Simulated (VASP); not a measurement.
# ErPd2 (P1) in VASP: single point with PBE

Aim: the single point of ErPd2 with PBE.

All numbers are computed with VASP 6.6.1; they aren't measurements. Logs are shortened: lines on timing, memory, paths and dates and some standing lists are left out, and cuts for length are marked.

### Step 1. The cell of the first run

The typed cell holds 3 atoms: a = 4.319 Å, b = 3.942 Å, c = 6.722 Å, α = 85.58°, β = 89.48°, γ = 119.64°.

### Step 2. Single point, PBE, collinear spin, ferromagnetic start

File INCAR:

```
ALGO = Normal
EDIFF = 1E-6
ENCUT = 600
GGA = PE
GGA_COMPAT = F
ISIF = 2
ISMEAR = -1
ISPIN = 2
LASPH = T
LCHARG = F
LMAXMIX = 6
LORBIT = 11
LREAL = F
LWAVE = F
MAGMOM = 3 2 2
NBANDS = 32
NELM = 200
PREC = Accurate
SIGMA = 0.1
```

File KPOINTS:

```
Automatic mesh
0
Gamma
  2 2 1
  0.5 0.5 0
```

File POSCAR:

```
ErPd2
1.0
    4.3175400000      0.1263150000      0.0162690000
   -2.0493780000      3.3632970000      0.1565420000
    0.0265670000      0.3105160000      6.7146060000
Er Pd
1 2
Direct
    0.9959490000      0.2985500000      0.9593400000
    1.3494850000      1.0046470000      1.2451170000
    1.6087430000      0.6046610000      1.7187870000
```

Potentials or basis: VASP PAW PBE potentials, release 64 (Er, Pd).

Launch:

```
> cat potpaw_PBE.64/Er/POTCAR potpaw_PBE.64/Pd/POTCAR > POTCAR
> mpirun -np 1 vasp_std > vasp.out
```

OUTCAR:

```text
EDIFF = 1E-6
   ENCUT = 600
   GGA = PE
   ISIF = 2
   ISMEAR = -1
   ISPIN = 2
   LASPH = T
   LORBIT = 11
   LREAL = F
   NELM = 200
   PREC = Accurate

 ion  position               nearest neighbor table
   1  0.996  0.299  0.959-   3 2.75   3 2.93   2 2.97   3 3.02   2 3.03   2 3.23
   2  0.349  0.005  0.245-   1 2.97   1 3.03   1 3.23
   3  0.609  0.605  0.719-   1 2.75   1 2.93   1 3.02

  LATTYP: Found a triclinic cell.
 ALAT       =     4.1655509132
 B/A-ratio  =     1.0369379908
 C/A-ratio  =     1.6136724027
 COS(alpha) =     0.0090639627
 COS(beta)  =     0.0822923051
 COS(gamma) =     0.5689224156

  Lattice vectors:

 A1 = (  -2.2681620000,  -3.4896120000,  -0.1728110000)
 A2 = (  -4.3175400000,  -0.1263150000,  -0.0162690000)
 A3 = (  -0.0265670000,  -0.3105160000,  -6.7146060000)

Analysis of symmetry for initial positions (statically):
=====================================================================
 Subroutine PRICEL returns:
 Original cell was already a primitive cell.

 Routine SETGRP: Setting up the symmetry group for a
 triclinic supercell.

 Subroutine GETGRP returns: Found  1 space group operations
 (whereof  1 operations were pure point group operations)
 out of a pool of  2 trial point group operations.

The static configuration has the point symmetry C_1 .

Analysis of symmetry for dynamics (positions and initial velocities):
=====================================================================
 Subroutine PRICEL returns:
 Original cell was already a primitive cell.

 Routine SETGRP: Setting up the symmetry group for a
 triclinic supercell.

 Subroutine GETGRP returns: Found  1 space group operations
 (whereof  1 operations were pure point group operations)
 out of a pool of  2 trial point group operations.

The dynamic configuration has the point symmetry C_1 .

Analysis of structural, dynamic, and magnetic symmetry:
=====================================================================
 Subroutine PRICEL returns:
 Original cell was already a primitive cell.

 Routine SETGRP: Setting up the symmetry group for a
 triclinic supercell.

 Subroutine GETGRP returns: Found  1 space group operations
 (whereof  1 operations were pure point group operations)
 out of a pool of  2 trial point group operations.

The overall configuration has the point symmetry C_1 .

 Subroutine INISYM returns: Found  1 space group operations
 (whereof  1 operations are pure point group operations),
 and found     1 'primitive' translations

----------------------------------------------------------------------------------------

                                     Primitive cell

  volume of cell :      99.0210

  direct lattice vectors                    reciprocal lattice vectors
     4.317540000  0.126315000  0.016269000     0.227574073  0.139010198 -0.007328926
    -2.049378000  3.363297000  0.156542000    -0.008514395  0.292767762 -0.013505315
     0.026567000  0.310516000  6.714606000    -0.000352894 -0.007162298  0.149261682

  length of vectors
     4.319417994  3.941601489  6.721834551     0.266772388  0.293202747  0.149433840

  position of ions in fractional coordinates (direct lattice)
     0.995949000  0.298550000  0.959340000
     0.349485000  0.004647000  0.245117000
     0.608743000  0.604661000  0.718787000

  ion indices of the primitive-cell ions
   primitive index   ion index
                 1           1
                 2           2
                 3           3

----------------------------------------------------------------------------------------

 KPOINTS: Automatic mesh

Automatic generation of k-mesh.
 Grid dimensions read from file:
 generate k-points for:    2    2    1

 Generating k-lattice:

  Cartesian coordinates                     Fractional coordinates (reciprocal lattice)
     0.113787036  0.069505099 -0.003664463     0.500000000  0.000000000  0.000000000
    -0.004257198  0.146383881 -0.006752658    -0.000000000  0.500000000  0.000000000
    -0.000352894 -0.007162298  0.149261682    -0.000000000  0.000000000  1.000000000

  Length of vectors
     0.133386194  0.146601373  0.149433840

  Shift w.r.t. Gamma in fractional coordinates (k-lattice)
     0.500000000  0.500000000  0.000000000

 Subroutine IBZKPT returns following result:
 ===========================================

 Found      2 irreducible k-points:

 Following reciprocal coordinates:
            Coordinates               Weight
  0.250000  0.250000  0.000000      2.000000
 -0.250000  0.250000 -0.000000      2.000000
   k-points           NKPTS =      2   k-points in BZ     NKDIM =      2   number of bands    NBANDS=     32
   number of dos      NEDOS =    301   number of ions     NIONS =      3
   total plane-waves  NPLWV =  62208
   dimension x,y,z NGX =    36 NGY =   32 NGZ =   54
   dimension x,y,z NGXF=    72 NGYF=   64 NGZF=  108
   ions per type =               1   2
   NGX,Y,Z   is equivalent  to a cutoff of  13.86, 13.50, 13.36 a.u.
   NGXF,Y,Z  is equivalent  to a cutoff of  27.71, 26.99, 26.71 a.u.
 SYSTEM =  unknown system
   PREC   = accura    normal or accurate (medium, high low for compatibility)
   ISTART =      0    job   : 0-new  1-cont  2-samecut
   ICHARG =      2    charge: 1-file 2-atom 10-const
   ISPIN  =      2    spin polarized calculation?
   LNONCOLLINEAR =      F non collinear calculations
   LSORBIT =      F    spin-orbit coupling
   LASPH  =      T    aspherical Exc in radial PAW
   ENCUT  =  600.0 eV  44.10 Ry    6.64 a.u.   8.63  7.87 13.43*2*pi/ulx,y,z
   NELM   =    200;   NELMIN=  2; NELMDL= -5     # of ELM steps
   EDIFF  = 0.1E-05   stopping-criterion for ELM
   LREAL  =      F    real-space projection
[... 7 lines left out ...]
   TEBEG  =    0.0;   TEEND  =   0.0 temperature during run
   PSTRESS=    0.0 pullay stress
   NELECT =      42.0000    total number of electrons
   NUPDOWN=      -1.0000    fix difference up-down
   EMIN   =  10.00;   EMAX   =-10.00  energy-range for DOS
   EFERMI =   0.00;   METHOD = LEGACY
   ISMEAR =    -1;   SIGMA  =   0.10  broadening in eV -4-tet -1-fermi 0-gaus
   EFERMI_NEDOS =   21; number of points for ismear=-14 and -15
   IALGO  =     38    algorithm
   IMIX   =      4    mixing-type and parameters
     AMIX     =   0.40;   BMIX     =  1.00
     AMIX_MAG =   1.60;   BMIX_MAG =  1.00
  volume/ion in A,a.u.               =      33.01       222.74
  Fermi-wavevector in a.u.,A,eV,Ry     =   1.230030  2.324419 20.585242  1.512973
  Thomas-Fermi vector in A             =   2.364894
   LORBIT       =     11    0 simple, 1 ext, 2 COOP (PROOUT), +10 PAW based schemes
   GGA     = PE    functional components
   LHFCALC =     F    Hartree Fock is set to
   AEXX    =    0.0000 exact exchange contribution
   IVDW    =     0    specifies the selected vdW correction
   LEPSILON=     F    determine dielectric tensor
   LRPA    =     F    only Hartree local field effects (RPA)
 spin polarized calculation
  energy-cutoff  :      600.00
  volume of cell :       99.02
 maximum number of plane-waves:      3318
 NGX is ok and might be reduce to    36
   NGX = 17   NGY = 15   NGZ = 27

 number of electron      41.9999992 magnetization       2.3501160

 Free energy of the ion-electron system (eV)
  ---------------------------------------------------
  ext. energy  EPLUGINS =         0.00000000
  ---------------------------------------------------
  free energy    TOTEN  =       -14.80434446 eV

  energy without entropy =      -14.62121762  energy(sigma->0) =      -14.71278104

 E-fermi :   2.0867     XC(G=0):  -8.9007

 val. band max:        2.0707542380   @ k =  -0.2500   0.2500  -0.0000
 cond. band min:       2.1943864406   @ k =   0.2500   0.2500   0.0000
 fundamental gap:      0.1236322026
 Fermi energy:         2.0866984514

 spin component 1

 k-point     1 :       0.2500    0.2500    0.0000
  band No.  band energies     occupation
      1     -47.5050      1.00000
      2     -21.5957      1.00000
      3     -21.5231      1.00000
      4     -21.4913      1.00000
      5      -0.9942      1.00000
      6      -0.9212      1.00000
      7      -0.7947      1.00000
      8      -0.5410      1.00000
      9      -0.3873      1.00000
     10      -0.2333      1.00000
     11      -0.1735      1.00000
     12      -0.1291      1.00000
     13      -0.0498      1.00000
     14       0.0100      1.00000
     15       0.0598      1.00000
     16       0.1619      1.00000
     17       0.3239      1.00000
     18       0.4142      1.00000
     19       0.4920      1.00000
     20       0.5473      1.00000
     21       0.6664      1.00000
     22       1.3154      0.99955
     23       2.1944      0.25410
     24       3.7258      0.00000
     25       4.0960      0.00000
     26       4.7830      0.00000
     27       4.9578      0.00000
     28       6.3714      0.00000
     29       6.9028      0.00000
     30       7.3306      0.00000
     31       7.5866      0.00000
     32       9.9819      0.00000

 k-point     2 :      -0.2500    0.2500   -0.0000
  band No.  band energies     occupation
      1     -47.5062      1.00000
      2     -21.5555      1.00000
      3     -21.5171      1.00000
      4     -21.4908      1.00000
      5      -1.2921      1.00000
      6      -0.9951      1.00000
      7      -0.9409      1.00000
      8      -0.7867      1.00000
      9      -0.4408      1.00000
     10      -0.2745      1.00000
     11      -0.1914      1.00000
     12      -0.1279      1.00000
     13      -0.1058      1.00000
     14      -0.0295      1.00000
     15      -0.0010      1.00000
     16       0.0526      1.00000
     17       0.2208      1.00000
     18       0.2954      1.00000
     19       0.4062      1.00000
     20       0.5062      1.00000
     21       0.5833      1.00000
     22       0.6865      1.00000
     23       2.3099      0.09689
     24       3.1532      0.00002
     25       4.4048      0.00000
     26       5.7768      0.00000
     27       6.0982      0.00000
     28       6.2671      0.00000
     29       6.5998      0.00000
     30       8.4121      0.00000
     31       9.5503      0.00000
     32      10.3992      0.00000
 Fermi energy:         2.0866984514

 spin component 2

 k-point     1 :       0.2500    0.2500    0.0000
  band No.  band energies     occupation
      1     -46.3833      1.00000
      2     -20.8154      1.00000
      3     -20.7545      1.00000
      4     -20.7338      1.00000
      5      -0.5474      1.00000
      6      -0.3391      1.00000
      7      -0.1593      1.00000
      8      -0.1063      1.00000
      9       0.0150      1.00000
     10       0.2149      1.00000
     11       0.3366      1.00000
     12       0.3980      1.00000
     13       0.4878      1.00000
     14       0.6023      1.00000
     15       1.0796      0.99996
     16       1.1406      0.99992
     17       1.1880      0.99987
     18       1.2732      0.99971
     19       1.3288      0.99949
     20       2.0076      0.68796
     21       2.3055      0.10087
     22       2.3224      0.08648
     23       2.4708      0.02102
     24       3.7849      0.00000
     25       4.1295      0.00000
     26       4.8259      0.00000
     27       5.0304      0.00000
     28       6.4062      0.00000
     29       6.9693      0.00000
     30       7.5507      0.00000
     31       7.7799      0.00000
     32      10.0673      0.00000

 k-point     2 :      -0.2500    0.2500   -0.0000
  band No.  band energies     occupation
      1     -46.3848      1.00000
      2     -20.7761      1.00000
      3     -20.7585      1.00000
      4     -20.7166      1.00000
      5      -1.3085      1.00000
      6      -0.4022      1.00000
      7      -0.2433      1.00000
      8      -0.1071      1.00000
      9      -0.0805      1.00000
     10       0.1051      1.00000
     11       0.1898      1.00000
     12       0.3043      1.00000
     13       0.3936      1.00000
     14       0.4854      1.00000
     15       0.5975      1.00000
     16       1.1115      0.99994
     17       1.1613      0.99990
     18       1.2208      0.99983
     19       1.2985      0.99962
     20       2.0708      0.53978
     21       2.2879      0.11793
     22       2.3268      0.08310
     23       2.5119      0.01404
     24       3.1798      0.00002
     25       4.4744      0.00000
     26       5.9063      0.00000
     27       6.2623      0.00000
     28       6.3815      0.00000
     29       6.7458      0.00000
     30       8.5119      0.00000
     31       9.5827      0.00000
     32      10.4367      0.00000

------------------------ aborting loop because EDIFF is reached ----------------------------------------

  FORCE on cell =-STRESS in cart. coord.  units (eV):
  Direction    XX          YY          ZZ          XY          YZ          ZX
  --------------------------------------------------------------------------------------
  -------------------------------------------------------------------------------------
  Total       -3.7350520     -3.1138526     -5.5422864      1.5850080     -0.3429584     -0.2923144
  in kB      -60.4338216    -50.3827015    -89.6752041     25.6457183     -5.5491298     -4.7297003
  external PRESSURE =     -66.8305757 kB  Pullay stress =       0.0000000 kB

 VOLUME and BASIS-vectors are now :
 -----------------------------------------------------------------------------
  energy-cutoff  :      600.00
  volume of cell :       99.02
      direct lattice vectors                 reciprocal lattice vectors
     4.317540000  0.126315000  0.016269000     0.227574073  0.139010198 -0.007328926
    -2.049378000  3.363297000  0.156542000    -0.008514395  0.292767762 -0.013505315
     0.026567000  0.310516000  6.714606000    -0.000352894 -0.007162298  0.149261682

 POSITION                                       TOTAL-FORCE (eV/Angst)
 -----------------------------------------------------------------------------------
      3.71369      1.42781      6.50453        -0.251219     -0.153064      0.563760
      1.50590      0.13589      1.65228         0.037982      0.091401     -0.584389
      1.40819      2.33374      4.93093         0.213237      0.061663      0.020629
 -----------------------------------------------------------------------------------
    total drift:                                0.001317      0.000442      0.000869

  FREE ENERGIE OF THE ION-ELECTRON SYSTEM (eV)
  ---------------------------------------------------
  free  energy   TOTEN  =       -14.8043444640 eV

  energy  without entropy=      -14.6212176205  energy(sigma->0) =      -14.71278104

 total charge

# of ion       s       p       d       f       tot
--------------------------------------------------
    1        2.106   5.767   0.354  11.326  19.552
    2        0.351   0.075   8.716   0.000   9.142
    3        0.442   0.090   8.706   0.000   9.238
--------------------------------------------------
tot          2.899   5.932  17.776  11.326  37.932

 magnetization (x)

# of ion       s       p       d       f       tot
--------------------------------------------------
    1        0.002  -0.027  -0.008   2.519   2.487
    2       -0.045  -0.005   0.008   0.000  -0.043
    3       -0.037  -0.004   0.011   0.000  -0.030
--------------------------------------------------
tot         -0.080  -0.035   0.010   2.519   2.414
```

Run time: 2.3 min. Hardware: 1 thread of Intel Xeon 8481C, shared host; peak memory 0.3 GiB.

What came out:

```yaml
Free_energy: -14.8043 eV
Pressure: -6.7 GPa
Largest_force: 0.636 eV/Å
Net_moment: 2.35 μB per cell
Site_moments: Er +2.49; Pd -0.04, -0.03 μB
Valence_electrons_inside_the_program's_atomic_spheres: Er 19.55; Pd 9.14, 9.24
```

Forces in eV/Å, atoms in the order of the input:
```
Er  -0.251 -0.153  0.564
Pd   0.038  0.091 -0.584
Pd   0.213  0.062  0.021
```

Levels at points of the mesh, in eV from the Fermi level:
Spin up:
| k point | band 20 | band 21 | band 22 | band 23 | band 24 | band 25 |
| --- | --- | --- | --- | --- | --- | --- |
| (0.25, 0.25, 0.00) | -1.54 | -1.42 | -0.77 | 0.11 | 1.64 | 2.01 |
Spin down:
```tsv
k point	band 16	band 17	band 18	band 19	band 20	band 21	band 22	band 23	band 24	band 25
(0.25, 0.25, 0.00)	-0.95	-0.90	-0.81	-0.76	-0.08	0.22	0.24	0.38	1.70	2.04
```

Caveat: the k points lie up to 0.94 Å⁻¹ apart, too coarse for converged energies, forces and pressures; the magnetic or orbital state may not be the lowest; spin-orbit coupling is left out, which moves the levels of the heavy elements; semilocal functionals describe open f shells poorly, which spoils levels, moments and volumes. The state reached can hang on the start; a lower one may exist.
